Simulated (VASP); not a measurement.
# Si16HC16 (a cell with a defect) in VASP: single point with PBE

Aim: the single point of Si16HC16 (a cell with a defect) with PBE.

All numbers are computed with VASP 6.6.1; they aren't measurements. Logs are shortened: lines on timing, memory, paths and dates and some standing lists are left out, and cuts for length are marked.

### 1 The cell of the first run

The cell holds a defect, 33 atoms: a = 7.586 Å, b = 7.586 Å, c = 7.586 Å, α = 109.47°, β = 109.47°, γ = 109.47°.

### 2 Single point, PBE

Contents of INCAR:

```
SYSTEM = Si16HC16
  ALGO = Normal
  EDIFF = 1E-6
  ENCUT = 520
  GGA = PE
  GGA_COMPAT = .FALSE.
  ISIF = 2
  ISMEAR = -1
  LASPH = .TRUE.
  LCHARG = .TRUE.
  LELF = .TRUE.
  LREAL = Auto
  LVHAR = .TRUE.
  LWAVE = .FALSE.
  NBANDS = 86
  NELECT = 128.0
  NELM = 120
  PREC = Accurate
  SIGMA = 0.01
```

Contents of KPOINTS:

```
k-points
0
G
  1 1 1
  0 0 0
```

Contents of POSCAR:

```
Si16HC16
1.0
   -4.3797050000      4.3797050000     -4.3797050000
    4.3797050000      4.3797050000      4.3797050000
    4.3797050000     -4.3797050000     -4.3797050000
Si C H
16 16 1
Direct
   -0.0038337057     -0.0036020691      0.7454816021
   -0.0076459488      0.2440285362      0.4941880789
   -0.0276335963      0.4859546476      0.2340317441
   -0.0094216391      0.7405180258     -0.0095665119
    0.2405354927     -0.0083172268      0.4922857818
    0.2364747169      0.2298517823      0.2381682100
    0.2449916147      0.4986324421     -0.0055759463
    0.2405482789      0.7441671300      0.7417896867
    0.4933436156     -0.0048962202      0.2405975973
    0.4868454611      0.2422293282     -0.0096968860
    0.4920524328      0.4925411643      0.7423651821
    0.5296924108      0.7796723752      0.5212301970
    0.7438629999     -0.0042506288     -0.0043852269
    0.7437726970      0.2474447480      0.7445859938
    0.7401950588      0.4920547160      0.4925643394
    0.7427938640      0.7452928907      0.2405552429
   -0.0105318737     -0.0125595217     -0.0111693596
   -0.0050646105      0.2467843154      0.7484634239
   -0.0096277032      0.4924929875      0.4915613038
   -0.0088487695      0.7417675391      0.2403970130
    0.2399341965     -0.0080375276      0.7411295966
    0.2414303018      0.2425992162      0.4931968021
    0.2193568973      0.4728167765      0.2329815593
    0.2433248358      0.7452222239     -0.0064236062
    0.4941698128     -0.0039838300      0.4909593226
    0.4902020798      0.2435573857      0.2412237811
    0.4920351942      0.4954905639     -0.0056397634
    0.4940408087      0.7451999621      0.7419760007
    0.7432091887     -0.0046934668      0.2439271595
    0.7322668993      0.2393791363     -0.0132043140
    0.7403089934      0.4924783747      0.7419075029
    0.7458795741      0.7457178052      0.4917686237
    0.2862761305      0.5636872803      0.4102413290
```

Potentials or basis: VASP PAW PBE potentials, release 64 (Si, C, H).

Started as:

```console
cat potpaw_PBE.64/Si/POTCAR potpaw_PBE.64/C/POTCAR potpaw_PBE.64/H/POTCAR > POTCAR
mpirun -np 1 vasp_gam > vasp.out
```

OUTCAR:

```text
SYSTEM = Si16HC16
   EDIFF = 1E-6
   ENCUT = 520
   GGA = PE
   ISIF = 2
   ISMEAR = -1
   LASPH = .TRUE.
   LREAL = Auto
   NELECT = 128.0
   NELM = 120
   PREC = Accurate

 ion  position               nearest neighbor table
   1  0.996  0.996  0.745-  21 1.87  17 1.89  18 1.90  32 1.91  12 2.89  10 3.04   6 3.05   8 3.08
                             5 3.08   2 3.09   4 3.10   7 3.11  13 3.11  14 3.12  15 3.12  16 3.13
   2  0.992  0.244  0.494-  29 1.89  22 1.90  19 1.90  18 1.92  13 3.09  16 3.09   1 3.09  14 3.09
                             9 3.09  11 3.10   8 3.10  15 3.10   7 3.10   6 3.10   5 3.10   3 3.11
   3  0.972  0.486  0.234-  30 1.86  20 1.88  19 1.89  23 1.91  10 3.01  16 3.03  14 3.03  13 3.04
                            15 3.04   4 3.09   2 3.11   5 3.13   8 3.15
   4  0.991  0.741  0.990-  17 1.88  31 1.89  20 1.89  24 1.90   6 3.03  14 3.05   7 3.07  15 3.08
                            16 3.08   3 3.09  11 3.09   8 3.09   1 3.10   5 3.11  13 3.11   9 3.11
   5  0.241  0.992  0.492-  21 1.89  22 1.90  20 1.90  25 1.92   6 3.05   8 3.08   1 3.08  16 3.08
                            10 3.08   2 3.10  11 3.10   4 3.11  12 3.12  14 3.12   9 3.12   3 3.13
   6  0.236  0.230  0.238-  17 1.87  26 1.88  22 1.89  23 1.90   4 3.03   9 3.05   5 3.05  13 3.05
                             1 3.05  10 3.09   2 3.10  15 3.12  11 3.12
   7  0.245  0.499  0.994-  24 1.88  27 1.88  18 1.89  23 1.95   4 3.07   9 3.08  16 3.08   8 3.09
                            10 3.09  11 3.09   2 3.10  14 3.10   1 3.11
   8  0.241  0.744  0.742-  21 1.88  24 1.90  19 1.90  28 1.92   1 3.08   5 3.08  10 3.08   7 3.09
                             4 3.09   9 3.09   2 3.10  15 3.10  11 3.12  13 3.12   3 3.15
   9  0.493  0.995  0.241-  29 1.89  24 1.89  26 1.89  25 1.89   6 3.05  13 3.07   7 3.08  15 3.08
                            10 3.08  12 3.08   8 3.09   2 3.09  16 3.09   4 3.11  14 3.12   5 3.12
  10  0.487  0.242  0.990-  30 1.88  21 1.89  26 1.89  27 1.90   3 3.01   1 3.04   9 3.08   5 3.08
                             8 3.08  11 3.09   7 3.09   6 3.09  15 3.11  14 3.11  16 3.12  13 3.12
  11  0.492  0.493  0.742-  31 1.88  22 1.90  27 1.90  28 1.91  14 3.08  15 3.08  16 3.09  10 3.09
                             4 3.09   7 3.09   2 3.10   5 3.10   8 3.12  13 3.12   6 3.12
  12  0.530  0.780  0.521-  33 1.68  32 1.81  25 1.82  28 1.87  23 2.29   1 2.89  14 2.90  13 2.94
                            16 3.07   9 3.08  15 3.10   5 3.12
  13  0.744  0.996  0.996-  29 1.89  30 1.90  17 1.90  28 1.91  12 2.94   3 3.04   6 3.05  16 3.07
                             9 3.07   2 3.09   4 3.11   1 3.11  14 3.11  11 3.12   8 3.12  10 3.12
  14  0.744  0.247  0.745-  31 1.87  30 1.89  18 1.90  25 1.91  12 2.90   3 3.03   4 3.05  15 3.08
                            11 3.08   2 3.09   7 3.10  10 3.11  13 3.11   5 3.12   1 3.12   9 3.12
  15  0.740  0.492  0.493-  31 1.89  26 1.90  19 1.90  32 1.91   3 3.04  14 3.08   9 3.08   4 3.08
                            11 3.08  12 3.10   2 3.10   8 3.10  10 3.11   6 3.12   1 3.12  16 3.13
  16  0.743  0.745  0.241-  29 1.89  27 1.89  20 1.89  32 1.90   3 3.03  13 3.07  12 3.07   5 3.08
                             7 3.08   4 3.08  11 3.09   2 3.09   9 3.09  10 3.12   1 3.13  15 3.13
  17  0.989  0.987  0.989-   6 1.87   4 1.88   1 1.89  13 1.90
  18  0.995  0.247  0.748-   7 1.89   1 1.90  14 1.90   2 1.92
  19  0.990  0.492  0.492-   3 1.89   2 1.90  15 1.90   8 1.90
  20  0.991  0.742  0.240-   3 1.88   4 1.89  16 1.89   5 1.90
  21  0.240  0.992  0.741-   1 1.87   8 1.88  10 1.89   5 1.89
  22  0.241  0.243  0.493-   6 1.89   2 1.90  11 1.90   5 1.90
  23  0.219  0.473  0.233-  33 1.11   6 1.90   3 1.91   7 1.95  12 2.29
  24  0.243  0.745  0.994-   7 1.88   9 1.89   4 1.90   8 1.90
  25  0.494  0.996  0.491-  12 1.82   9 1.89  14 1.91   5 1.92
  26  0.490  0.244  0.241-   6 1.88   9 1.89  10 1.89  15 1.90
  27  0.492  0.495  0.994-   7 1.88  16 1.89  10 1.90  11 1.90
  28  0.494  0.745  0.742-  12 1.87  13 1.91  11 1.91   8 1.92
  29  0.743  0.995  0.244-  13 1.89   9 1.89  16 1.89   2 1.89
  30  0.732  0.239  0.987-   3 1.86  10 1.88  14 1.89  13 1.90
  31  0.740  0.492  0.742-  14 1.87  11 1.88   4 1.89  15 1.89
  32  0.746  0.746  0.492-  12 1.81  16 1.90   1 1.91  15 1.91
  33  0.286  0.564  0.410-  23 1.11  12 1.68

  LATTYP: Found a body centered cubic cell.
 ALAT       =     8.7594100000

  Lattice vectors:

 A1 = (  -4.3797050000,   4.3797050000,  -4.3797050000)
 A2 = (   4.3797050000,   4.3797050000,   4.3797050000)
 A3 = (   4.3797050000,  -4.3797050000,  -4.3797050000)

Analysis of symmetry for initial positions (statically):
=====================================================================
 Subroutine PRICEL returns:
 Original cell was already a primitive cell.

 Routine SETGRP: Setting up the symmetry group for a
 body centered cubic supercell.

 Subroutine GETGRP returns: Found  1 space group operations
 (whereof  1 operations were pure point group operations)
 out of a pool of 48 trial point group operations.

The static configuration has the point symmetry C_1 .

Analysis of symmetry for dynamics (positions and initial velocities):
[... 113 lines left out ...]
     0.000000000  0.114162940 -0.114162940     1.000000000  0.000000000  0.000000000
     0.114162940  0.114162940  0.000000000     0.000000000  1.000000000  0.000000000
     0.114162940  0.000000000 -0.114162940     0.000000000  0.000000000  1.000000000

  Length of vectors
     0.161450778  0.161450778  0.161450778

  Shift w.r.t. Gamma in fractional coordinates (k-lattice)
     0.000000000  0.000000000  0.000000000

 Subroutine IBZKPT returns following result:
 ===========================================

 Found      1 irreducible k-points:

 Following reciprocal coordinates:
            Coordinates               Weight
  0.000000  0.000000  0.000000      1.000000
   k-points           NKPTS =      1   k-points in BZ     NKDIM =      1   number of bands    NBANDS=     86
   number of dos      NEDOS =    301   number of ions     NIONS =     33
   total plane-waves  NPLWV = 175616
   dimension x,y,z NGX =    56 NGY =   56 NGZ =   56
   dimension x,y,z NGXF=   112 NGYF=  112 NGZF=  112
   ions per type =              16  16   1
   NGX,Y,Z   is equivalent  to a cutoff of  12.27, 12.27, 12.27 a.u.
   NGXF,Y,Z  is equivalent  to a cutoff of  24.55, 24.55, 24.55 a.u.
 SYSTEM =  Si16HC16
   PREC   = accura    normal or accurate (medium, high low for compatibility)
   ISTART =      0    job   : 0-new  1-cont  2-samecut
   ICHARG =      2    charge: 1-file 2-atom 10-const
   ISPIN  =      1    spin polarized calculation?
   LNONCOLLINEAR =      F non collinear calculations
   LSORBIT =      F    spin-orbit coupling
   LASPH  =      T    aspherical Exc in radial PAW
   ENCUT  =  520.0 eV  38.22 Ry    6.18 a.u.  14.10 14.10 14.10*2*pi/ulx,y,z
   NELM   =    120;   NELMIN=  2; NELMDL= -5     # of ELM steps
   EDIFF  = 0.1E-05   stopping-criterion for ELM
   LREAL  =      T    real-space projection
   EDIFFG = 0.1E-04   stopping-criterion for IOM
   NSW    =      0    number of steps for IOM
   IBRION =     -1    ionic relax: 0-MD 1-quasi-New 2-CG
   NFREE  =      0    steps in history (QN), initial steepest desc. (CG)
   ISIF   =      2    stress and relaxation
   ISYM   =      2    0-nonsym 1-usesym 2-fastsym
   POTIM  = 0.5000    time-step for ionic-motion
   TEBEG  =    0.0;   TEEND  =   0.0 temperature during run
   PSTRESS=    0.0 pullay stress
   NELECT =     128.0000    total number of electrons
   NUPDOWN=      -1.0000    fix difference up-down
   EMIN   =  10.00;   EMAX   =-10.00  energy-range for DOS
   EFERMI =   0.00;   METHOD = LEGACY
   ISMEAR =    -1;   SIGMA  =   0.01  broadening in eV -4-tet -1-fermi 0-gaus
   EFERMI_NEDOS =   21; number of points for ismear=-14 and -15
   IALGO  =     38    algorithm
   IMIX   =      4    mixing-type and parameters
     AMIX     =   0.40;   BMIX     =  1.00
     AMIX_MAG =   1.60;   BMIX_MAG =  1.00
  volume/ion in A,a.u.               =      10.18        68.72
  Fermi-wavevector in a.u.,A,eV,Ry     =   1.186716  2.242567 19.161000  1.408294
  Thomas-Fermi vector in A             =   2.322882
   LORBIT       =      0    0 simple, 1 ext, 2 COOP (PROOUT), +10 PAW based schemes
   GGA     = PE    functional components
   LHFCALC =     F    Hartree Fock is set to
   AEXX    =    0.0000 exact exchange contribution
   IVDW    =     0    specifies the selected vdW correction
   LEPSILON=     F    determine dielectric tensor
   LRPA    =     F    only Hartree local field effects (RPA)
 non-spin polarized calculation
  energy-cutoff  :      520.00
  volume of cell :      336.04
 maximum number of plane-waves:      4475
   NGX = 29   NGY = 29   NGZ = 29

 number of electron     127.9999998 magnetization

 Free energy of the ion-electron system (eV)
  ---------------------------------------------------
  ext. energy  EPLUGINS =         0.00000000
  ---------------------------------------------------
  free energy    TOTEN  =      -247.55735820 eV

  energy without entropy =     -247.55735820  energy(sigma->0) =     -247.55735820

 E-fermi :   8.3274     XC(G=0): -11.2563

 val. band max:        8.0751839504   @ k =   0.0000   0.0000   0.0000
 cond. band min:       9.1104971643   @ k =   0.0000   0.0000   0.0000
 fundamental gap:      1.0353132139
 Fermi energy:         8.3273695845

 k-point     1 :       0.0000    0.0000    0.0000
  band No.  band energies     occupation
      1      -7.4343      2.00000
      2      -5.5326      2.00000
      3      -4.6004      2.00000
      4      -4.3609      2.00000
      5      -4.3047      2.00000
      6      -4.2964      2.00000
[... 68 lines left out ...]
     75      13.4376      0.00000
     76      13.4701      0.00000
 [bands above 76 left out]

------------------------ aborting loop because EDIFF is reached ----------------------------------------

  FORCE on cell =-STRESS in cart. coord.  units (eV):
  Direction    XX          YY          ZZ          XY          YZ          ZX
  --------------------------------------------------------------------------------------
  -------------------------------------------------------------------------------------
  Total       -5.0475104     -2.3134124     -3.8934964      2.4468701     -3.0695003      0.7281112
  in kB      -24.0654084    -11.0298365    -18.5633261     11.6661330    -14.6346954      3.4714722
  external PRESSURE =     -17.8861903 kB  Pullay stress =       0.0000000 kB

 VOLUME and BASIS-vectors are now :
 -----------------------------------------------------------------------------
  energy-cutoff  :      520.00
  volume of cell :      336.04
      direct lattice vectors                 reciprocal lattice vectors
    -4.379705000  4.379705000 -4.379705000     0.000000000  0.114162940 -0.114162940
     4.379705000  4.379705000  4.379705000     0.114162940  0.114162940  0.000000000
     4.379705000 -4.379705000 -4.379705000     0.114162940  0.000000000 -0.114162940

 POSITION                                       TOTAL-FORCE (eV/Angst)
 -----------------------------------------------------------------------------------
      3.26600      5.46185     -3.26398        -0.003040      0.001628      0.013094
     -1.11305      3.25059     -5.44184         0.002763      0.014709     -0.002051
     -1.10535      5.36203     -3.15533         0.001613     -0.002538     -0.017766
      3.24262      3.24389     -5.43300        -0.007729      0.002324     -0.000639
      5.44587      3.24069      1.13374        -0.003880      0.012597     -0.008354
      1.01410      0.99927     -1.07211         0.007416     -0.005696     -0.027292
[... 25 lines left out ...]
      2.15309      4.37896     -2.15451        -0.007305      0.021450     -0.005056
      3.01171      1.92585     -0.58176        -0.052570     -0.246767     -0.021636
 -----------------------------------------------------------------------------------
    total drift:                                0.007427      0.023134     -0.040397

  FREE ENERGIE OF THE ION-ELECTRON SYSTEM (eV)
  ---------------------------------------------------
  free  energy   TOTEN  =      -247.5573581983 eV

  energy  without entropy=     -247.5573581983  energy(sigma->0) =     -247.55735820
```

Wall time 64 s (1 thread of Intel Xeon 8481C, shared host); peak memory 0.39 GiB.

What came out:

- Free energy: -247.5574 eV
- Largest force: 0.253 eV/Å

Forces on the atoms (eV/Å):
```
Si  -0.003  0.002  0.013
Si   0.003  0.015 -0.002
Si   0.002 -0.003 -0.018
Si  -0.008  0.002 -0.001
Si  -0.004  0.013 -0.008
Si   0.007 -0.006 -0.027
Si  -0.021 -0.005  0.008
Si  -0.009  0.003 -0.003
Si  -0.003 -0.010 -0.013
Si  -0.002  0.009  0.009
Si   0.005 -0.002 -0.004
Si  -0.013 -0.022  0.008
Si   0.010  0.016 -0.004
Si  -0.010 -0.004  0.003
Si   0.011  0.018  0.003
Si   0.006 -0.007 -0.001
C    0.005  0.013  0.012
C   -0.011  0.004  0.004
C    0.010  0.010  0.014
C   -0.005  0.011  0.005
C    0.004 -0.002  0.003
C   -0.013  0.004 -0.001
C    0.008  0.094  0.032
C    0.028 -0.003 -0.004
C    0.009  0.036  0.016
C    0.007  0.013  0.011
C    0.008  0.001 -0.014
C    0.019  0.006 -0.022
C    0.019  0.012 -0.010
C   -0.009  0.010  0.009
C    0.009 -0.002  0.009
C   -0.007  0.021 -0.005
H   -0.053 -0.247 -0.022
```

Levels at points of the mesh, in eV from the Fermi level:
| k point | band 60 | band 61 | band 62 | band 63 | band 64 | band 65 | band 66 | band 67 | band 68 | band 69 |
| --- | --- | --- | --- | --- | --- | --- | --- | --- | --- | --- |
| (0.00, 0.00, 0.00) | -1.37 | -1.33 | -0.39 | -0.31 | -0.25 | 0.78 | 1.12 | 1.17 | 3.47 | 3.68 |

Caveat: the k points lie up to 1.01 Å⁻¹ apart, too coarse for converged energies, forces and pressures; the cell carries a net charge on a neutralising background, which shifts energy and pressure; the cell is charged against a uniform background, so pressure and absolute levels hang on convention.
